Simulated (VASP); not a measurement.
# PbO (P4/nmm) in VASP: single point with r2SCAN

Aim: the single point of PbO with r2SCAN.

Everything below comes from runs of VASP 6.6.1. Logs are shortened: lines on timing, memory, paths and dates and some standing lists are left out, and cuts for length are marked.

### 1 The cell of the first run

Symmetry: P4/nmm, No. 129, tetragonal system. The conventional cell has a = 4.019 Å, b = 4.019 Å, c = 5.046 Å, α = 90.00°, β = 90.00°, γ = 90.00°. Pb (site symmetry 4mm) has 4 O at 2.33 Å within 3.1 Å. Within 3.1 Å of O (site symmetry -4m2) lie 4 Pb at 2.33 Å and 4 O at 2.84 Å.

### 2 Single point, r2SCAN

The input, POSCAR:

```
PbO
1.0
    4.0189703382      0.0000000000      0.0000000000
    0.0000000000      4.0189703382      0.0000000000
    0.0000000000      0.0000000000      5.0463762893
Pb O
2 2
Direct
    0.0000000000      0.5000000000      0.2319380427
    0.5000000000      0.0000000000      0.7680619573
    0.0000000000      0.0000000000      0.0000000000
    0.5000000000      0.5000000000      0.0000000000
```

The input, INCAR.step1:

```
  PREC = Accurate
  ENCUT = 520
  ISMEAR = 1
  SIGMA = 0.02
  LREAL = False
  LASPH = True
  NELM = 80
  NBANDS = 28
  GGA = PE
  ALGO = Normal
  EDIFF = 1E-4
  LWAVE = True
  LCHARG = False
```

The input, INCAR.step2:

```
  PREC = Accurate
  ENCUT = 520
  EDIFF = 1E-6
  ISMEAR = 1
  SIGMA = 0.02
  LREAL = False
  LASPH = True
  NELM = 80
  ALGO = Normal
  ISIF = 2
  LWAVE = False
  LCHARG = False
  METAGGA = R2SCAN
  LMIXTAU = True
  NBANDS = 28
  ISTART = 1
```

The input, KPOINTS:

```
regular mesh
0
Gamma
  10 10 8
```

Potentials or basis: VASP PAW PBE potentials, release 64 (Pb_d, O).

Started as:

```
cat potpaw_PBE.64/Pb_d/POTCAR potpaw_PBE.64/O/POTCAR > POTCAR
cp INCAR.step1 INCAR
mpirun -np 1 vasp_std > vasp.out
cp INCAR.step2 INCAR
mpirun -np 1 vasp_std > vasp.out
```

OUTCAR:

```text
PREC = Accurate
   ENCUT = 520
   EDIFF = 1E-6
   ISMEAR = 1
   LREAL = False
   LASPH = True
   NELM = 80
   ISIF = 2
   METAGGA = R2SCAN
   ISTART = 1

 ion  position               nearest neighbor table
   1  0.000  0.500  0.232-   3 2.33   4 2.33   3 2.33   4 2.33   2 3.68   2 3.68   2 3.68   2 3.68
                             2 3.92   2 3.92   2 3.92   2 3.92
   2  0.500  0.000  0.768-   3 2.33   4 2.33   4 2.33   3 2.33   1 3.68   1 3.68   1 3.68   1 3.68
                             1 3.92   1 3.92   1 3.92   1 3.92
   3  0.000  0.000  0.000-   1 2.33   2 2.33   1 2.33   2 2.33
   4  0.500  0.500  0.000-   1 2.33   2 2.33   2 2.33   1 2.33

  LATTYP: Found a simple tetragonal cell.
 ALAT       =     4.0189703382
 C/A-ratio  =     1.2556390977

  Lattice vectors:

 A1 = (   4.0189703382,   0.0000000000,   0.0000000000)
 A2 = (   0.0000000000,   4.0189703382,   0.0000000000)
 A3 = (   0.0000000000,   0.0000000000,   5.0463762893)

Analysis of symmetry for initial positions (statically):
=====================================================================
 Subroutine PRICEL returns:
 Original cell was already a primitive cell.

 Routine SETGRP: Setting up the symmetry group for a
 simple tetragonal supercell.

 Subroutine GETGRP returns: Found 16 space group operations
 (whereof  8 operations were pure point group operations)
 out of a pool of 16 trial point group operations.

The static configuration has the point symmetry D_2d.
 The point group associated with its full space group is D_4h.

Analysis of symmetry for dynamics (positions and initial velocities):
=====================================================================
 Subroutine PRICEL returns:
 Original cell was already a primitive cell.

 Routine SETGRP: Setting up the symmetry group for a
 simple tetragonal supercell.

 Subroutine GETGRP returns: Found 16 space group operations
 (whereof  8 operations were pure point group operations)
 out of a pool of 16 trial point group operations.

The dynamic configuration has the point symmetry D_2d.
 The point group associated with its full space group is D_4h.

 Subroutine INISYM returns: Found 16 space group operations
 (whereof  8 operations are pure point group operations),
 and found     1 'primitive' translations

----------------------------------------------------------------------------------------

                                     Primitive cell

  volume of cell :      81.5097

  direct lattice vectors                    reciprocal lattice vectors
     4.018970338  0.000000000  0.000000000     0.248819950  0.000000000  0.000000000
     0.000000000  4.018970338  0.000000000     0.000000000  0.248819950  0.000000000
     0.000000000  0.000000000  5.046376289     0.000000000  0.000000000  0.198161996

  length of vectors
     4.018970338  4.018970338  5.046376289     0.248819950  0.248819950  0.198161996

  position of ions in fractional coordinates (direct lattice)
     0.000000000  0.500000000  0.231938043
     0.500000000  0.000000000  0.768061957
     0.000000000  0.000000000  0.000000000
     0.500000000  0.500000000  0.000000000

  ion indices of the primitive-cell ions
   primitive index   ion index
                 1           1
                 2           2
                 3           3
                 4           4

----------------------------------------------------------------------------------------

 KPOINTS: regular mesh

Automatic generation of k-mesh.
 Grid dimensions read from file:
 generate k-points for:   10   10    8

 Generating k-lattice:

  Cartesian coordinates                     Fractional coordinates (reciprocal lattice)
     0.024881995  0.000000000  0.000000000     0.100000000  0.000000000  0.000000000
     0.000000000  0.024881995  0.000000000     0.000000000  0.100000000  0.000000000
     0.000000000  0.000000000  0.024770250     0.000000000  0.000000000  0.125000000

  Length of vectors
     0.024881995  0.024881995  0.024770250

  Shift w.r.t. Gamma in fractional coordinates (k-lattice)
     0.000000000  0.000000000  0.000000000

 Subroutine IBZKPT returns following result:
 ===========================================

 Found    105 irreducible k-points:

 Following reciprocal coordinates:
            Coordinates               Weight
  0.000000  0.000000  0.000000      1.000000
  0.100000  0.000000  0.000000      4.000000
  0.200000  0.000000  0.000000      4.000000
  0.300000  0.000000  0.000000      4.000000
  0.400000  0.000000  0.000000      4.000000
  0.500000  0.000000  0.000000      2.000000
[... 16 lines left out ...]
  0.100000  0.000000  0.125000      8.000000
  0.200000  0.000000  0.125000      8.000000
 [... further k-points ...]
   k-points           NKPTS =    105   k-points in BZ     NKDIM =    105   number of bands    NBANDS=     28
   number of dos      NEDOS =    301   number of ions     NIONS =      4
   total plane-waves  NPLWV =  36000
   dimension x,y,z NGX =    30 NGY =   30 NGZ =   40
   dimension x,y,z NGXF=    60 NGYF=   60 NGZF=   80
   ions per type =               2   2
   NGX,Y,Z   is equivalent  to a cutoff of  12.41, 12.41, 13.18 a.u.
   NGXF,Y,Z  is equivalent  to a cutoff of  24.82, 24.82, 26.35 a.u.
 SYSTEM =  unknown system
   PREC   = accura    normal or accurate (medium, high low for compatibility)
   ISTART =      1    job   : 0-new  1-cont  2-samecut
   ICHARG =      0    charge: 1-file 2-atom 10-const
   ISPIN  =      1    spin polarized calculation?
   LNONCOLLINEAR =      F non collinear calculations
   LSORBIT =      F    spin-orbit coupling
   LASPH  =      T    aspherical Exc in radial PAW
   ENCUT  =  520.0 eV  38.22 Ry    6.18 a.u.   7.47  7.47  9.38*2*pi/ulx,y,z
   NELM   =     80;   NELMIN=  2; NELMDL=  0     # of ELM steps
   EDIFF  = 0.1E-05   stopping-criterion for ELM
   LREAL  =      F    real-space projection
   EDIFFG = 0.1E-04   stopping-criterion for IOM
   NSW    =      0    number of steps for IOM
   IBRION =     -1    ionic relax: 0-MD 1-quasi-New 2-CG
   NFREE  =      0    steps in history (QN), initial steepest desc. (CG)
   ISIF   =      2    stress and relaxation
   ISYM   =      2    0-nonsym 1-usesym 2-fastsym
   POTIM  = 0.5000    time-step for ionic-motion
   TEBEG  =    0.0;   TEEND  =   0.0 temperature during run
   PSTRESS=    0.0 pullay stress
   NELECT =      40.0000    total number of electrons
   NUPDOWN=      -1.0000    fix difference up-down
   EMIN   =  10.00;   EMAX   =-10.00  energy-range for DOS
   EFERMI =   0.00;   METHOD = LEGACY
   ISMEAR =     1;   SIGMA  =   0.02  broadening in eV -4-tet -1-fermi 0-gaus
   EFERMI_NEDOS =   21; number of points for ismear=-14 and -15
   IALGO  =     38    algorithm
   IMIX   =      4    mixing-type and parameters
     AMIX     =   0.40;   BMIX     =  1.00
     AMIX_MAG =   1.60;   BMIX_MAG =  1.00
  volume/ion in A,a.u.               =      20.38       137.51
  Fermi-wavevector in a.u.,A,eV,Ry     =   1.291294  2.440192 22.686896  1.667440
  Thomas-Fermi vector in A             =   2.423073
   LORBIT       =      0    0 simple, 1 ext, 2 COOP (PROOUT), +10 PAW based schemes
   METAGGA = R2SCAN    functional components
   LHFCALC =     F    Hartree Fock is set to
   AEXX    =    0.0000 exact exchange contribution
   IVDW    =     0    specifies the selected vdW correction
   LEPSILON=     F    determine dielectric tensor
   LRPA    =     F    only Hartree local field effects (RPA)
 non-spin polarized calculation
 Methfessel and Paxton  Order N= 1 SIGMA  =   0.02
  energy-cutoff  :      520.00
  volume of cell :       81.51
 maximum number of plane-waves:      2226
 NGX is ok and might be reduce to    30

 number of electron      39.9999996 magnetization

 Free energy of the ion-electron system (eV)
  ---------------------------------------------------
  ext. energy  EPLUGINS =         0.00000000
  ---------------------------------------------------
  free energy    TOTEN  =      -129.51303579 eV

  energy without entropy =     -129.51304931  energy(sigma->0) =     -129.51304030

 E-fermi :   4.6163     XC(G=0): -10.3030

 val. band max:        4.6011577329   @ k =   0.1000   0.0000   0.0000
 cond. band min:       6.2926721830   @ k =   0.5000   0.5000   0.0000
 fundamental gap:      1.6915144501
 Fermi energy:         4.6162846731

 k-point     1 :       0.0000    0.0000    0.0000
  band No.  band energies     occupation
      1     -14.6961      2.00000
      2     -14.1287      2.00000
      3     -11.8768      2.00000
      4     -11.8768      2.00000
      5     -11.8120      2.00000
      6     -11.7944      2.00000
[... 20 lines left out ...]
     27      12.5922      0.00000
     28      13.3447      0.00000

 k-point     2 :       0.1000    0.0000    0.0000
  band No.  band energies     occupation
      1     -14.6739      2.00000
      2     -14.1357      2.00000
      3     -11.8724      2.00000
      4     -11.8705      2.00000
      5     -11.8055      2.00000
      6     -11.7893      2.00000
[... 20 lines left out ...]
     27      12.7929      0.00000
     28      13.9851      0.00000

 k-point     3 :       0.2000    0.0000    0.0000
  band No.  band energies     occupation
      1     -14.6125      2.00000
      2     -14.1580      2.00000
      3     -11.8599      2.00000
      4     -11.8522      2.00000
      5     -11.7864      2.00000
      6     -11.7725      2.00000
[... 20 lines left out ...]
     27      13.0010      0.00000
     28      15.3643      0.00000

 k-point     4 :       0.3000    0.0000    0.0000
  band No.  band energies     occupation
      1     -14.5253      2.00000
      2     -14.1984      2.00000
      3     -11.8409      2.00000
      4     -11.8255      2.00000
      5     -11.7562      2.00000
      6     -11.7552      2.00000
[... 578 lines left out ...]
     27      12.4618      0.00000
     28      13.4423      0.00000

 k-point    23 :       0.1000    0.0000    0.1250
  band No.  band energies     occupation
      1     -14.6715      2.00000
      2     -14.1343      2.00000
      3     -11.8677      2.00000
      4     -11.8649      2.00000
      5     -11.8005      2.00000
      6     -11.7930      2.00000
[... 20 lines left out ...]
     27      12.7535      0.00000
     28      14.0256      0.00000

 k-point    24 :       0.2000    0.0000    0.1250
  band No.  band energies     occupation
      1     -14.6111      2.00000
      2     -14.1571      2.00000
      3     -11.8579      2.00000
      4     -11.8470      2.00000
      5     -11.7822      2.00000
      6     -11.7751      2.00000
[... 20 lines left out ...]
     27      13.1086      0.00000
     28      15.3414      0.00000

 [... further k-points ...]

------------------------ aborting loop because EDIFF is reached ----------------------------------------

  FORCE on cell =-STRESS in cart. coord.  units (eV):
  Direction    XX          YY          ZZ          XY          YZ          ZX
  --------------------------------------------------------------------------------------
  -------------------------------------------------------------------------------------
  Total        0.1040659      0.1040659      0.5490228      0.0000000      0.0000000      0.0000000
  in kB        2.0455482      2.0455482     10.7917456      0.0000000      0.0000000      0.0000000
  external PRESSURE =       4.9609473 kB  Pullay stress =       0.0000000 kB

 VOLUME and BASIS-vectors are now :
 -----------------------------------------------------------------------------
  energy-cutoff  :      520.00
  volume of cell :       81.51
      direct lattice vectors                 reciprocal lattice vectors
     4.018970338  0.000000000  0.000000000     0.248819950  0.000000000  0.000000000
     0.000000000  4.018970338  0.000000000     0.000000000  0.248819950  0.000000000
     0.000000000  0.000000000  5.046376289     0.000000000  0.000000000  0.198161996

 POSITION                                       TOTAL-FORCE (eV/Angst)
 -----------------------------------------------------------------------------------
      0.00000      2.00949      1.17045         0.000000     -0.000000      0.109653
      2.00949      0.00000      3.87593         0.000000      0.000000     -0.109653
      0.00000      0.00000      0.00000         0.000000      0.000000      0.000000
      2.00949      2.00949      0.00000         0.000000     -0.000000      0.000000
 -----------------------------------------------------------------------------------
    total drift:                                0.000000      0.000000      0.000000

  FREE ENERGIE OF THE ION-ELECTRON SYSTEM (eV)
  ---------------------------------------------------
  free  energy   TOTEN  =      -129.5130357904 eV

  energy  without entropy=     -129.5130493061  energy(sigma->0) =     -129.51304030
```

Wall time 6.3 min (1 thread of Intel Xeon 6975P-C (Granite Rapids), shared host); peak memory 0.33 GiB.

Results:

* Free energy: -129.5130 eV
* Pressure: 0.5 GPa
* Largest force: 0.110 eV/Å
* Band gap on the k mesh: 1.69 eV (least direct gap 2.64 eV)

Forces in eV/Å, atoms in the order of the input:
```
Pb   0.000  0.000  0.110
Pb   0.000  0.000 -0.110
O    0.000  0.000  0.000
O    0.000  0.000  0.000
```

Caveat: the PAW data sets were made with another functional, which shifts forces and pressure a little; spin-orbit coupling is left out, which moves the levels of the heavy elements. r2SCAN opens gaps a little over a GGA but as a rule still falls short of measured ones.
